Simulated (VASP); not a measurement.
# BaTiO3 (P4mm) in VASP: further runs

BaTiO3 is run at these levels: LDA; tasks: relaxation of shape and atoms at fixed volume.

Everything below comes from runs of VASP 6.6.1. Logs are shortened: lines on timing, memory, paths and dates and some standing lists are left out, and cuts for length are marked.

### Step 1. The cell of the first run

The typed cell holds 5 atoms: a = 3.821 Å, b = 3.821 Å, c = 3.820 Å, α = 90.00°, β = 90.00°, γ = 90.00°.

### Step 2. Relaxation of shape and atoms at fixed volume, LDA (11.16 Å³/atom)

INCAR reads:

```
SYSTEM = BaTiO3
ALGO = Normal ; EDIFF = 1E-7
EDIFFG = -0.01 ; ENCUT = 600
GGA_COMPAT = .FALSE. ; IBRION = 2
ISIF = 4 ; ISMEAR = 0
LASPH = .TRUE. ; LCHARG = .FALSE.
LREAL = .FALSE. ; LWAVE = .FALSE.
NELM = 120 ; NELMIN = 4
NSW = 50 ; PREC = Accurate
SIGMA = 0.02
```

KPOINTS reads:

```
k-points
0
G
  8 8 8
  0 0 0
```

POSCAR reads:

```
BaTiO3
1.0
    3.8211077677      0.0000000000      0.0000000000
    0.0000000000      3.8211077677      0.0000000000
    0.0000000000      0.0000000000      3.8203140085
Ba Ti O
1 1 3
Direct
    0.5000000000      0.5000000000      0.5721459386
    0.0000000000      0.0000000000      0.0723988601
    0.0000000000      0.5000000000      0.0718147025
    0.5000000000      0.0000000000      0.0718147025
    0.0000000000      0.0000000000      0.5718227862
```

Potentials or basis: VASP PAW LDA potentials, release 64 (Ba_sv, Ti_sv, O).

Run with:

```bash
$ cat potpaw_LDA.64/Ba_sv/POTCAR potpaw_LDA.64/Ti_sv/POTCAR potpaw_LDA.64/O/POTCAR > POTCAR
$ mpirun -np 1 vasp_std > vasp.out
```

OUTCAR:

```text
SYSTEM = BaTiO3
   EDIFF = 1E-7
   EDIFFG = -0.01
   ENCUT = 600
   IBRION = 2
   ISIF = 4
   ISMEAR = 0
   LASPH = .TRUE.
   LREAL = .FALSE.
   NELM = 120
   NELMIN = 4
   NSW = 50
   PREC = Accurate

 ion  position               nearest neighbor table
   1  0.500  0.500  0.572-   3 2.70   4 2.70   4 2.70   3 2.70   5 2.70   5 2.70   5 2.70   5 2.70
                             3 2.70   4 2.70   3 2.70   4 2.70   2 3.31   2 3.31   2 3.31   2 3.31
   2  0.000  0.000  0.072-   5 1.91   4 1.91   3 1.91   3 1.91   4 1.91   5 1.91   1 3.31   1 3.31
                             1 3.31   1 3.31   1 3.31   1 3.31   1 3.31   1 3.31
   3  0.000  0.500  0.072-   2 1.91   2 1.91   1 2.70   1 2.70   1 2.70   1 2.70
   4  0.500  0.000  0.072-   2 1.91   2 1.91   1 2.70   1 2.70   1 2.70   1 2.70
   5  0.000  0.000  0.572-   2 1.91   2 1.91   1 2.70   1 2.70   1 2.70   1 2.70

  LATTYP: Found a simple tetragonal cell.
 ALAT       =     3.8211077677
 C/A-ratio  =     0.9997922699

  Lattice vectors:

 A1 = (   3.8211077677,   0.0000000000,   0.0000000000)
 A2 = (   0.0000000000,   3.8211077677,   0.0000000000)
 A3 = (   0.0000000000,   0.0000000000,   3.8203140085)

Analysis of symmetry for initial positions (statically):
=====================================================================
 Subroutine PRICEL returns:
 Original cell was already a primitive cell.

 Routine SETGRP: Setting up the symmetry group for a
 simple tetragonal supercell.

 Subroutine GETGRP returns: Found  8 space group operations
 (whereof  8 operations were pure point group operations)
 out of a pool of 16 trial point group operations.

The static configuration has the point symmetry C_4v.

Analysis of symmetry for dynamics (positions and initial velocities):
=====================================================================
 Subroutine PRICEL returns:
 Original cell was already a primitive cell.

 Routine SETGRP: Setting up the symmetry group for a
 simple tetragonal supercell.

 Subroutine GETGRP returns: Found  8 space group operations
 (whereof  8 operations were pure point group operations)
 out of a pool of 16 trial point group operations.

The dynamic configuration has the point symmetry C_4v.

 Subroutine INISYM returns: Found  8 space group operations
 (whereof  8 operations are pure point group operations),
 and found     1 'primitive' translations

----------------------------------------------------------------------------------------

                                     Primitive cell

  volume of cell :      55.7799

  direct lattice vectors                    reciprocal lattice vectors
     3.821107768  0.000000000  0.000000000     0.261704213  0.000000000  0.000000000
     0.000000000  3.821107768  0.000000000     0.000000000  0.261704213  0.000000000
     0.000000000  0.000000000  3.820314009     0.000000000  0.000000000  0.261758588

  length of vectors
     3.821107768  3.821107768  3.820314009     0.261704213  0.261704213  0.261758588

  position of ions in fractional coordinates (direct lattice)
     0.500000000  0.500000000  0.572145939
     0.000000000  0.000000000  0.072398860
     0.000000000  0.500000000  0.071814702
     0.500000000  0.000000000  0.071814702
     0.000000000  0.000000000  0.571822786

  ion indices of the primitive-cell ions
   primitive index   ion index
                 1           1
                 2           2
                 3           3
                 4           4
                 5           5

----------------------------------------------------------------------------------------

 KPOINTS: k-points

Automatic generation of k-mesh.
 Grid dimensions read from file:
 generate k-points for:    8    8    8

 Generating k-lattice:

  Cartesian coordinates                     Fractional coordinates (reciprocal lattice)
     0.032713027  0.000000000  0.000000000     0.125000000  0.000000000  0.000000000
     0.000000000  0.032713027  0.000000000     0.000000000  0.125000000  0.000000000
     0.000000000  0.000000000  0.032719823     0.000000000  0.000000000  0.125000000

  Length of vectors
     0.032713027  0.032713027  0.032719823

  Shift w.r.t. Gamma in fractional coordinates (k-lattice)
     0.000000000  0.000000000  0.000000000

 Subroutine IBZKPT returns following result:
 ===========================================

 Found     75 irreducible k-points:

 Following reciprocal coordinates:
            Coordinates               Weight
  0.000000  0.000000  0.000000      1.000000
  0.125000  0.000000  0.000000      4.000000
  0.250000  0.000000  0.000000      4.000000
  0.375000  0.000000  0.000000      4.000000
  0.500000  0.000000  0.000000      2.000000
  0.125000  0.125000  0.000000      4.000000
[... 16 lines left out ...]
  0.375000  0.125000  0.125000     16.000000
  0.500000  0.125000  0.125000      8.000000
 [... further k-points ...]
   k-points           NKPTS =     75   k-points in BZ     NKDIM =     75   number of bands    NBANDS=     24
   number of dos      NEDOS =    301   number of ions     NIONS =      5
   total plane-waves  NPLWV =  32768
   dimension x,y,z NGX =    32 NGY =   32 NGZ =   32
   dimension x,y,z NGXF=    64 NGYF=   64 NGZF=   64
   ions per type =               1   1   3
   NGX,Y,Z   is equivalent  to a cutoff of  13.92, 13.92, 13.93 a.u.
   NGXF,Y,Z  is equivalent  to a cutoff of  27.84, 27.84, 27.85 a.u.
 SYSTEM =  BaTiO3
   PREC   = accura    normal or accurate (medium, high low for compatibility)
   ISTART =      0    job   : 0-new  1-cont  2-samecut
   ICHARG =      2    charge: 1-file 2-atom 10-const
   ISPIN  =      1    spin polarized calculation?
   LNONCOLLINEAR =      F non collinear calculations
   LSORBIT =      F    spin-orbit coupling
   LASPH  =      T    aspherical Exc in radial PAW
   ENCUT  =  600.0 eV  44.10 Ry    6.64 a.u.   7.63  7.63  7.63*2*pi/ulx,y,z
   NELM   =    120;   NELMIN=  4; NELMDL= -5     # of ELM steps
   EDIFF  = 0.1E-06   stopping-criterion for ELM
   LREAL  =      F    real-space projection
   EDIFFG = -.1E-01   stopping-criterion for IOM
   NSW    =     50    number of steps for IOM
   IBRION =      2    ionic relax: 0-MD 1-quasi-New 2-CG
   NFREE  =      1    steps in history (QN), initial steepest desc. (CG)
   ISIF   =      4    stress and relaxation
   ISYM   =      2    0-nonsym 1-usesym 2-fastsym
   POTIM  = 0.5000    time-step for ionic-motion
   TEBEG  =    0.0;   TEEND  =   0.0 temperature during run
   PSTRESS=    0.0 pullay stress
   NELECT =      40.0000    total number of electrons
   NUPDOWN=      -1.0000    fix difference up-down
   EMIN   =  10.00;   EMAX   =-10.00  energy-range for DOS
   EFERMI =   0.00;   METHOD = LEGACY
   ISMEAR =     0;   SIGMA  =   0.02  broadening in eV -4-tet -1-fermi 0-gaus
   EFERMI_NEDOS =   21; number of points for ismear=-14 and -15
   IALGO  =     38    algorithm
   IMIX   =      4    mixing-type and parameters
     AMIX     =   0.40;   BMIX     =  1.00
     AMIX_MAG =   1.60;   BMIX_MAG =  1.00
  volume/ion in A,a.u.               =      11.16        75.28
  Fermi-wavevector in a.u.,A,eV,Ry     =   1.465331  2.769073 29.214344  2.147194
  Thomas-Fermi vector in A             =   2.581200
   LORBIT       =      0    0 simple, 1 ext, 2 COOP (PROOUT), +10 PAW based schemes
   GGA     = CA    functional components
   LHFCALC =     F    Hartree Fock is set to
   AEXX    =    0.0000 exact exchange contribution
   IVDW    =     0    specifies the selected vdW correction
   LEPSILON=     F    determine dielectric tensor
   LRPA    =     F    only Hartree local field effects (RPA)
 conjugate gradient relaxation of ions
 non-spin polarized calculation
 Gauss-broadening in eV      SIGMA  =   0.02
  energy-cutoff  :      600.00
  volume of cell :       55.78
 maximum number of plane-waves:      1877
 NGX is ok and might be reduce to    32

 number of electron      40.0000005 magnetization

 Free energy of the ion-electron system (eV)
  ---------------------------------------------------
  ext. energy  EPLUGINS =         0.00000000
  ---------------------------------------------------
  free energy    TOTEN  =       -43.74549011 eV

  energy without entropy =      -43.74549011  energy(sigma->0) =      -43.74549011

 E-fermi :   4.8611     XC(G=0): -12.4635

 val. band max:        4.7215225988   @ k =   0.0000   0.0000   0.0000
 cond. band min:       6.5908706888   @ k =   0.0000   0.0000   0.0000
 fundamental gap:      1.8693480900
 Fermi energy:         4.8610866069

 k-point     1 :       0.0000    0.0000    0.0000
  band No.  band energies     occupation
      1     -50.5974      2.00000
      2     -27.3112      2.00000
      3     -27.3109      2.00000
      4     -27.3109      2.00000
      5     -19.7568      2.00000
      6     -12.1551      2.00000
[... 16 lines left out ...]
     23       6.5915      0.00000
     24       9.4977      0.00000

 k-point     2 :       0.1250    0.0000    0.0000
  band No.  band energies     occupation
      1     -50.5970      2.00000
      2     -27.3271      2.00000
      3     -27.3105      2.00000
      4     -27.3102      2.00000
      5     -19.7202      2.00000
      6     -12.2061      2.00000
[... 16 lines left out ...]
     23       7.0102      0.00000
     24       9.6105      0.00000

 k-point     3 :       0.2500    0.0000    0.0000
  band No.  band energies     occupation
      1     -50.5961      2.00000
      2     -27.3658      2.00000
      3     -27.3088      2.00000
      4     -27.3085      2.00000
      5     -19.6295      2.00000
      6     -12.4220      2.00000
[... 16 lines left out ...]
     23       7.8487      0.00000
     24       9.6683      0.00000

 k-point     4 :       0.3750    0.0000    0.0000
  band No.  band energies     occupation
      1     -50.5953      2.00000
      2     -27.4041      2.00000
      3     -27.3072      2.00000
      4     -27.3068      2.00000
      5     -19.5349      2.00000
      6     -12.6771      2.00000
[... 16 lines left out ...]
     23       8.5873      0.00000
     24       9.6835      0.00000

 k-point     5 :       0.5000    0.0000    0.0000
  band No.  band energies     occupation
      1     -50.5949      2.00000
      2     -27.4198      2.00000
      3     -27.3065      2.00000
      4     -27.3061      2.00000
      5     -19.4945      2.00000
      6     -12.7853      2.00000
[... 16 lines left out ...]
     23       8.8814      0.00000
     24       9.6874      0.00000

 k-point     6 :       0.1250    0.1250    0.0000
  band No.  band energies     occupation
      1     -50.5966      2.00000
      2     -27.3270      2.00000
      3     -27.3255      2.00000
      4     -27.3098      2.00000
      5     -19.6859      2.00000
      6     -12.2208      2.00000
[... 16 lines left out ...]
     23       7.2579      0.00000
     24       9.8748      0.00000
[... 379 lines left out ...]
 k-point    21 :       0.1250    0.1250    0.1250
  band No.  band energies     occupation
      1     -50.5963      2.00000
      2     -27.3270      2.00000
      3     -27.3250      2.00000
      4     -27.3248      2.00000
      5     -19.6534      2.00000
      6     -12.2109      2.00000
[... 16 lines left out ...]
     23       7.3191      0.00000
     24      10.3786      0.00000

 k-point    22 :       0.2500    0.1250    0.1250
  band No.  band energies     occupation
      1     -50.5954      2.00000
      2     -27.3638      2.00000
      3     -27.3243      2.00000
      4     -27.3232      2.00000
      5     -19.5732      2.00000
      6     -12.3066      2.00000
[... 16 lines left out ...]
     23       7.9701      0.00000
     24      10.4319      0.00000

 k-point    23 :       0.3750    0.1250    0.1250
  band No.  band energies     occupation
      1     -50.5946      2.00000
      2     -27.4015      2.00000
      3     -27.3223      2.00000
      4     -27.3214      2.00000
      5     -19.4900      2.00000
      6     -12.4905      2.00000
[... 16 lines left out ...]
     23       8.6414      0.00000
     24      10.4371      0.00000

 k-point    24 :       0.5000    0.1250    0.1250
  band No.  band energies     occupation
      1     -50.5942      2.00000
      2     -27.4170      2.00000
      3     -27.3215      2.00000
      4     -27.3207      2.00000
      5     -19.4545      2.00000
      6     -12.5763      2.00000
[... 16 lines left out ...]
     23       8.9190      0.00000
     24      10.4339      0.00000

 [... further k-points ...]

------------------------ aborting loop because EDIFF is reached ----------------------------------------

  FORCE on cell =-STRESS in cart. coord.  units (eV):
  Direction    XX          YY          ZZ          XY          YZ          ZX
  --------------------------------------------------------------------------------------
  -------------------------------------------------------------------------------------
  Total        8.4366813      8.4366813      8.4632189      0.0000000      0.0000000      0.0000000
  in kB      242.3285550    242.3285550    243.0908007      0.0000000      0.0000000      0.0000000
  external PRESSURE =     242.5826369 kB  Pullay stress =       0.0000000 kB

 VOLUME and BASIS-vectors are now :
 -----------------------------------------------------------------------------
  energy-cutoff  :      600.00
  volume of cell :       55.78
      direct lattice vectors                 reciprocal lattice vectors
     3.821107768  0.000000000  0.000000000     0.261704213  0.000000000  0.000000000
     0.000000000  3.821107768  0.000000000     0.000000000  0.261704213  0.000000000
     0.000000000  0.000000000  3.820314009     0.000000000  0.000000000  0.261758588

 POSITION                                       TOTAL-FORCE (eV/Angst)
 -----------------------------------------------------------------------------------
      1.91055      1.91055      2.18578        -0.000000     -0.000000     -0.002950
      0.00000      0.00000      0.27659         0.000000     -0.000000     -0.006940
      0.00000      1.91055      0.27435        -0.000000      0.000000      0.001344
      1.91055      0.00000      0.27435        -0.000000     -0.000000      0.001344
      0.00000      0.00000      2.18454        -0.000000     -0.000000      0.007203
 -----------------------------------------------------------------------------------
    total drift:                                0.000000      0.000000      0.000189

  FREE ENERGIE OF THE ION-ELECTRON SYSTEM (eV)
  ---------------------------------------------------
  free  energy   TOTEN  =       -43.7454901061 eV

  energy  without entropy=      -43.7454901061  energy(sigma->0) =      -43.74549011

 reached required accuracy - stopping structural energy minimisation
```

It took 3.1 min on 1 thread of Oxide Virtual Turin-like, shared host; peak memory 0.21 GiB.

What came out:

```yaml
Free_energy: -43.7455 eV
Pressure_after_relaxing: 24.3 GPa
Largest_force_after_relaxing: 0.007 eV/Å
Band_gap_on_the_k_mesh: 1.87 eV
```

Forces on the atoms (eV/Å):
```
Ba   0.000  0.000 -0.003
Ti   0.000  0.000 -0.007
O    0.000  0.000  0.001
O    0.000  0.000  0.001
O    0.000  0.000  0.007
```

Stress tensor (GPa, compression positive):
```
24.23  0.00  0.00
 0.00 24.23  0.00
 0.00  0.00 24.31
```

Final structure:
```cif
data_structure
_symmetry_space_group_name_H-M 'P 1'
_symmetry_Int_Tables_number 1
_cell_length_a 3.8211
_cell_length_b 3.8211
_cell_length_c 3.8203
_cell_angle_alpha 90.000
_cell_angle_beta 90.000
_cell_angle_gamma 90.000
_cell_volume 55.78
loop_
_atom_site_label
_atom_site_type_symbol
_atom_site_fract_x
_atom_site_fract_y
_atom_site_fract_z
_atom_site_occupancy
Ba1 Ba 0.50000 0.50000 0.57215 1
Ti1 Ti 0.00000 0.00000 0.07240 1
O1 O 0.00000 0.50000 0.07181 1
O2 O 0.50000 0.00000 0.07181 1
O3 O 0.00000 0.00000 0.57182 1
```

Levels at points of the mesh, in eV from the valence-band top:
```csv
k point,band 18,band 19,band 20,band 21,band 22,band 23
"(0.00, 0.00, 0.00)",0.00,0.00,0.00,1.87,1.87,1.87
"(0.50, 0.00, 0.00)",-2.03,-0.71,-0.71,2.11,4.16,4.16
"(0.50, 0.50, 0.00)",-0.77,-0.77,-0.15,4.18,4.18,4.63
"(0.00, 0.00, 0.50)",-2.03,-0.71,-0.71,2.11,4.16,4.16
"(0.50, 0.00, 0.50)",-0.76,-0.76,-0.15,4.18,4.18,4.63
"(0.50, 0.50, 0.50)",-0.03,-0.03,-0.03,5.04,5.04,5.04
```

Caveat: the relaxation stopped at its first step, so nothing moved; spin-orbit coupling is left out, which moves the levels of the heavy elements.

[end of part 1 of 2]
